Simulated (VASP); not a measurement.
# Mg5Sn (P-6m2) in VASP: a series of runs, part 3 of 3

VASP 6.6.1. Earlier steps stand in the parts before.

## Step 5: Single point, PBEsol

INCAR

```
SYSTEM = Mg5Sn
ALGO = Normal
EDIFF = 1E-6
ENCUT = 600
GGA = PS
GGA_COMPAT = .False.
ISIF = 2
ISMEAR = 1
LASPH = .True.
LCHARG = .False.
LREAL = .False.
LWAVE = .False.
NBANDS = 21
NELM = 120
PREC = Accurate
SIGMA = 0.15
```

KPOINTS

```
k-points
0
Gamma
  6 6 2
  0 0 0
```

POSCAR

```
Mg5Sn
1.0
    3.2486280000      0.0000000000      0.0000000000
   -1.6243140000      2.8133943754      0.0000000000
    0.0000000000      0.0000000000     15.4885610000
Mg Sn
5 1
Direct
    0.0000000000      0.0000000000      0.1641300000
    0.0000000000      0.0000000000      0.8358700000
    0.6666666667      0.3333333333      0.3339080000
    0.6666666667      0.3333333333      0.6660920000
    0.0000000000      0.0000000000      0.5000000000
    0.6666666667      0.3333333333      0.0000000000
```

Potentials or basis: VASP PAW PBE potentials, release 64 (Mg, Sn_d).

Launch:

```console
cat potpaw_PBE.64/Mg/POTCAR potpaw_PBE.64/Sn_d/POTCAR > POTCAR
mpirun -np 1 vasp_std > vasp.out
```

OUTCAR:

```text
SYSTEM = Mg5Sn
   EDIFF = 1E-6
   ENCUT = 600
   GGA = PS
   ISIF = 2
   ISMEAR = 1
   LASPH = .True.
   LREAL = .False.
   NELM = 120
   PREC = Accurate

 ion  position               nearest neighbor table
   1  0.000  0.000  0.164-   6 3.16   6 3.16   6 3.16   3 3.23   3 3.23   3 3.23
   2  0.000  0.000  0.836-   6 3.16   6 3.16   6 3.16   4 3.23   4 3.23   4 3.23
   3  0.667  0.333  0.334-   5 3.18   5 3.18   5 3.18   1 3.23   1 3.23   1 3.23
   4  0.667  0.333  0.666-   5 3.18   5 3.18   5 3.18   2 3.23   2 3.23   2 3.23
   5  0.000  0.000  0.500-   3 3.18   4 3.18   3 3.18   4 3.18   3 3.18   4 3.18
   6  0.667  0.333  0.000-   1 3.16   2 3.16   1 3.16   2 3.16   1 3.16   2 3.16

  LATTYP: Found a hexagonal cell.
 ALAT       =     3.2486280000
 C/A-ratio  =     4.7677237899

  Lattice vectors:

 A1 = (   3.2486280000,   0.0000000000,   0.0000000000)
 A2 = (  -1.6243140000,   2.8133943754,   0.0000000000)
 A3 = (   0.0000000000,   0.0000000000,  15.4885610000)

Analysis of symmetry for initial positions (statically):
=====================================================================
 Subroutine PRICEL returns:
 Original cell was already a primitive cell.

 Routine SETGRP: Setting up the symmetry group for a
 hexagonal supercell.

 Subroutine GETGRP returns: Found 12 space group operations
 (whereof 12 operations were pure point group operations)
 out of a pool of 24 trial point group operations.

The static configuration has the point symmetry D_3h.

Analysis of symmetry for dynamics (positions and initial velocities):
=====================================================================
 Subroutine PRICEL returns:
 Original cell was already a primitive cell.

 Routine SETGRP: Setting up the symmetry group for a
 hexagonal supercell.

 Subroutine GETGRP returns: Found 12 space group operations
 (whereof 12 operations were pure point group operations)
 out of a pool of 24 trial point group operations.

The dynamic configuration has the point symmetry D_3h.

 Subroutine INISYM returns: Found 12 space group operations
 (whereof 12 operations are pure point group operations),
 and found     1 'primitive' translations

----------------------------------------------------------------------------------------

                                     Primitive cell

  volume of cell :     141.5604

  direct lattice vectors                    reciprocal lattice vectors
     3.248628000  0.000000000  0.000000000     0.307822256  0.177721262  0.000000000
    -1.624314000  2.813394375  0.000000000     0.000000000  0.355442525  0.000000000
     0.000000000  0.000000000 15.488561000     0.000000000  0.000000000  0.064563777

  length of vectors
     3.248628000  3.248628000 15.488561000     0.355442525  0.355442525  0.064563777

  position of ions in fractional coordinates (direct lattice)
     0.000000000  0.000000000  0.164130000
     0.000000000  0.000000000  0.835870000
     0.666666667  0.333333333  0.333908000
     0.666666667  0.333333333  0.666092000
     0.000000000  0.000000000  0.500000000
     0.666666667  0.333333333  0.000000000

  ion indices of the primitive-cell ions
   primitive index   ion index
                 1           1
                 2           2
                 3           3
                 4           4
                 5           5
[... 27 lines left out ...]

 Following reciprocal coordinates:
            Coordinates               Weight
  0.000000  0.000000  0.000000      1.000000
  0.166667  0.000000  0.000000      6.000000
  0.333333  0.000000  0.000000      6.000000
  0.500000  0.000000  0.000000      3.000000
  0.166667  0.166667  0.000000      6.000000
  0.333333  0.166667  0.000000     12.000000
  0.333333  0.333333  0.000000      2.000000
  0.000000  0.000000  0.500000      1.000000
  0.166667  0.000000  0.500000      6.000000
  0.333333  0.000000  0.500000      6.000000
  0.500000  0.000000  0.500000      3.000000
  0.166667  0.166667  0.500000      6.000000
  0.333333  0.166667  0.500000     12.000000
  0.333333  0.333333  0.500000      2.000000
   k-points           NKPTS =     14   k-points in BZ     NKDIM =     14   number of bands    NBANDS=     21
   number of dos      NEDOS =    301   number of ions     NIONS =      6
   total plane-waves  NPLWV =  98784
   dimension x,y,z NGX =    28 NGY =   28 NGZ =  126
   dimension x,y,z NGXF=    56 NGYF=   56 NGZF=  252
   ions per type =               5   1
   NGX,Y,Z   is equivalent  to a cutoff of  14.33, 14.33, 13.52 a.u.
   NGXF,Y,Z  is equivalent  to a cutoff of  28.66, 28.66, 27.05 a.u.
 SYSTEM =  Mg5Sn
   PREC   = accura    normal or accurate (medium, high low for compatibility)
   ISTART =      0    job   : 0-new  1-cont  2-samecut
   ICHARG =      2    charge: 1-file 2-atom 10-const
   ISPIN  =      1    spin polarized calculation?
   LNONCOLLINEAR =      F non collinear calculations
   LSORBIT =      F    spin-orbit coupling
   LASPH  =      T    aspherical Exc in radial PAW
   ENCUT  =  600.0 eV  44.10 Ry    6.64 a.u.   6.49  6.49 30.93*2*pi/ulx,y,z
   NELM   =    120;   NELMIN=  2; NELMDL= -5     # of ELM steps
   EDIFF  = 0.1E-05   stopping-criterion for ELM
   LREAL  =      F    real-space projection
[... 7 lines left out ...]
   TEBEG  =    0.0;   TEEND  =   0.0 temperature during run
   PSTRESS=    0.0 pullay stress
   NELECT =      24.0000    total number of electrons
   NUPDOWN=      -1.0000    fix difference up-down
   EMIN   =  10.00;   EMAX   =-10.00  energy-range for DOS
   EFERMI =   0.00;   METHOD = LEGACY
   ISMEAR =     1;   SIGMA  =   0.15  broadening in eV -4-tet -1-fermi 0-gaus
   EFERMI_NEDOS =   21; number of points for ismear=-14 and -15
   IALGO  =     38    algorithm
   IMIX   =      4    mixing-type and parameters
     AMIX     =   0.40;   BMIX     =  1.00
     AMIX_MAG =   1.60;   BMIX_MAG =  1.00
  volume/ion in A,a.u.               =      23.59       159.22
  Fermi-wavevector in a.u.,A,eV,Ry     =   0.906076  1.712236 11.170029  0.820974
  Thomas-Fermi vector in A             =   2.029721
   LORBIT       =      0    0 simple, 1 ext, 2 COOP (PROOUT), +10 PAW based schemes
   GGA     = PS    functional components
   LHFCALC =     F    Hartree Fock is set to
   AEXX    =    0.0000 exact exchange contribution
   IVDW    =     0    specifies the selected vdW correction
   LEPSILON=     F    determine dielectric tensor
   LRPA    =     F    only Hartree local field effects (RPA)
 non-spin polarized calculation
 Methfessel and Paxton  Order N= 1 SIGMA  =   0.15
  energy-cutoff  :      600.00
  volume of cell :      141.56
 maximum number of plane-waves:      4777
 NGX is ok and might be reduce to    28

 number of electron      23.9999999 magnetization

 Free energy of the ion-electron system (eV)
  ---------------------------------------------------
  ext. energy  EPLUGINS =         0.00000000
  ---------------------------------------------------
  free energy    TOTEN  =       -12.79101033 eV

  energy without entropy =      -12.79476574  energy(sigma->0) =      -12.79226213

 E-fermi :   3.8372     XC(G=0):  -8.9071

 val. band max:        3.8314903411   @ k =   0.5000   0.0000   0.0000
 cond. band min:       3.8510033853   @ k =   0.0000   0.0000   0.5000
 fundamental gap:      0.0195130443
 Fermi energy:         3.8371962340

 k-point     1 :       0.0000    0.0000    0.0000
  band No.  band energies     occupation
      1     -18.1985      2.00000
      2     -18.1985      2.00000
      3     -18.1155      2.00000
      4     -18.0005      2.00000
      5     -18.0005      2.00000
      6      -7.1411      2.00000
[... 325 lines left out ...]
     20       6.3633     -0.00000
     21       6.5995     -0.00000

------------------------ aborting loop because EDIFF is reached ----------------------------------------

  FORCE on cell =-STRESS in cart. coord.  units (eV):
  Direction    XX          YY          ZZ          XY          YZ          ZX
  --------------------------------------------------------------------------------------
  -------------------------------------------------------------------------------------
  Total       -1.4341362     -1.4341362      0.6793689      0.0000000     -0.0000000      0.0000000
  in kB      -16.2315245    -16.2315245      7.6890831      0.0000000     -0.0000000      0.0000000
  external PRESSURE =      -8.2579886 kB  Pullay stress =       0.0000000 kB

 VOLUME and BASIS-vectors are now :
 -----------------------------------------------------------------------------
  energy-cutoff  :      600.00
  volume of cell :      141.56
      direct lattice vectors                 reciprocal lattice vectors
     3.248628000  0.000000000  0.000000000     0.307822256  0.177721262  0.000000000
    -1.624314000  2.813394375  0.000000000     0.000000000  0.355442525  0.000000000
     0.000000000  0.000000000 15.488561000     0.000000000  0.000000000  0.064563777

 POSITION                                       TOTAL-FORCE (eV/Angst)
 -----------------------------------------------------------------------------------
      0.00000      0.00000      2.54214         0.000000      0.000000      0.367257
      0.00000      0.00000     12.94642         0.000000      0.000000     -0.367257
      1.62431      0.93780      5.17175        -0.000000      0.000000     -0.027394
      1.62431      0.93780     10.31681         0.000000      0.000000      0.027394
      0.00000      0.00000      7.74428        -0.000000      0.000000     -0.000000
      1.62431      0.93780      0.00000        -0.000000     -0.000000     -0.000000
 -----------------------------------------------------------------------------------
    total drift:                               -0.000000      0.000000      0.000000

  FREE ENERGIE OF THE ION-ELECTRON SYSTEM (eV)
  ---------------------------------------------------
  free  energy   TOTEN  =       -12.7910103317 eV

  energy  without entropy=      -12.7947657372  energy(sigma->0) =      -12.79226213
```

stdout:

```text
POSCAR found type information on POSCAR MgSn
 POSCAR found :  2 types and       6 ions
 scaLAPACK will be used
 -----------------------------------------------------------------------------
|                                                                             |
|                                                                             |
|     You enforced a specific xc type in the INCAR file but a different       |
|     I HOPE YOU KNOW WHAT YOU ARE DOING!                                     |
|                                                                             |
 -----------------------------------------------------------------------------

 LDA part: xc-table for (Slater+PW92), standard interpolation
 POSCAR, INCAR and KPOINTS ok, starting setup
 FFT: planning ... GRIDC
 FFT: planning ... GRID_SOFT
 FFT: planning ... GRID
 WAVECAR not read
 entering main loop
```

It took 2.1 min on 1 thread of Intel Xeon 8259CL, shared host; peak memory 0.32 GiB.

Results:

```yaml
Free_energy: -12.7910 eV
Pressure: -0.8 GPa
Largest_force: 0.367 eV/Å
Band_gap_on_the_k_mesh: zero (bands 12 and 13 overlap by 1.16 eV)
```

Forces in eV/Å, atoms in the order of the input:
```
Mg   0.000  0.000  0.367
Mg   0.000  0.000 -0.367
Mg   0.000  0.000 -0.027
Mg   0.000  0.000  0.027
Mg   0.000  0.000  0.000
Sn   0.000  0.000  0.000
```

Levels at points of the mesh, in eV from the Fermi level:
| k point | band 8 | band 9 | band 10 | band 11 | band 12 | band 13 | band 14 | band 15 | band 16 | band 17 |
| --- | --- | --- | --- | --- | --- | --- | --- | --- | --- | --- |
| (0.00, 0.00, 0.00) | -6.58 | -5.09 | -4.94 | -2.31 | -1.72 | 1.98 | 2.35 | 6.84 | 6.84 | 7.11 |
| (0.50, 0.00, 0.00) | -2.40 | -1.96 | -1.93 | -1.66 | -0.61 | -0.51 | -0.05 | -0.01 | 1.87 | 2.64 |
| (0.00, 0.00, 0.50) | -6.05 | -5.95 | -3.80 | -3.58 | -0.11 | 0.01 | 4.44 | 4.87 | 6.84 | 6.84 |
| (0.50, 0.00, 0.50) | -2.45 | -2.03 | -1.71 | -1.44 | -1.25 | -0.76 | 0.51 | 0.90 | 1.10 | 1.34 |

Caveat: the k points lie up to 0.37 Å⁻¹ apart, too coarse for converged energies and pressures of a metal; the PAW data sets were made with another functional, which shifts forces and pressure a little; spin-orbit coupling is left out, which moves the levels of the heavy elements.

## Step 6: Overview

| k mesh | gap on the mesh (eV) | pressure (GPa) | largest force (eV/Å) |
| --- | --- | --- | --- |
| 3 × 3 × 1 | none | -0.7 | 0.76 |
| 4 × 4 × 1 | - | -0.8 | 0.22 |
| 5 × 5 × 1 | - | -0.2 | 0.03 |
| 6 × 6 × 2 | none | -0.8 | 0.37 |

Alike in all rows: task single point; level PBEsol; potentials or basis VASP PAW PBE potentials, release 64 (Mg, Sn_d); no spin polarisation; cell as given; cutoff (eV) 600; smearing methfessel-paxton 0.15 eV.

Caveats: all runs use coarse meshes; the PAW data sets were made with another functional, which shifts forces and pressure a little; spin-orbit coupling is left out, which moves the levels of the heavy elements.

Total energies depend on the potentials used, so only differences within one code and one set of settings carry meaning.

The gap in the log of VASP goes by the Fermi energy; the results here count the filled bands.